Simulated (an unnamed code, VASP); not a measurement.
**In3Sb2As: VASP beside the unnamed code**

```
In Sb As
1.0
     5.82330    0.00000    0.00000
     0.00000    3.09617    5.01968
     0.00000   -3.09617    5.01968
In Sb As
3 2 1
Direct
  0.00000 0.13554 0.61771
  0.00000 0.61771 0.13554
  0.00000 0.12252 0.12252
  0.50000 0.44980 0.95757
  0.50000 0.95757 0.44980
  0.50000 0.44025 0.44025
```

Alike in both runs: functional PBE; k mesh 3 × 3 × 3; occupations gaussian, width 0.2 eV; no spin polarisation.

The unnamed code relaxed the structure, and its values are those at the end. VASP's run is a single point on that final structure, the one shown.

|  | VASP | unnamed code |
| --- | --- | --- |
| version | VASP 6.6.1 | unnamed code |
| potentials or method | VASP PAW PBE potentials, release 64 (In_d, Sb, As) | scalar-relativistic, plane waves, PAW |
| plane-wave cutoff (eV) | 520 | 420 |
| valence electrons in the cell | 54 | 84 |

|  | VASP | unnamed code | unnamed code less VASP |
| --- | --- | --- | --- |
| gap on the k mesh at the Fermi level (eV) | none | none | - |
| pressure (GPa) | 0.1 | 0.1 | +0.03 |
| rms of the force components (eV/Å) | 0.008 | 0.006 | -0.0014 |

A gap of «none» marks a metal or a gap that the smearing closes. With one functional, cell and mesh, what is left measures potentials, basis and numerics. VASP's potentials hold 54 valence electrons a cell and the unnamed code's 84, so a difference there can come from the potentials and not from the codes.

The k mesh is coarse, so the values compare programs but aren't converged. Neither program's run includes spin-orbit coupling.

How long it took:

- unnamed code: 127 s of wall time on 1 thread of an Arm Neoverse V1, started by `dft run input.yaml --threads 1 --pin off --max-ram 2560MiB --backend cpu --events-out ev --progress --plain --runs-dir out`.

Each run was timed once on a shared host, so it is rough. The unnamed code's time covers its whole relaxation, of 13 steps. The unnamed code was a development build. These times show the scale of the cost.
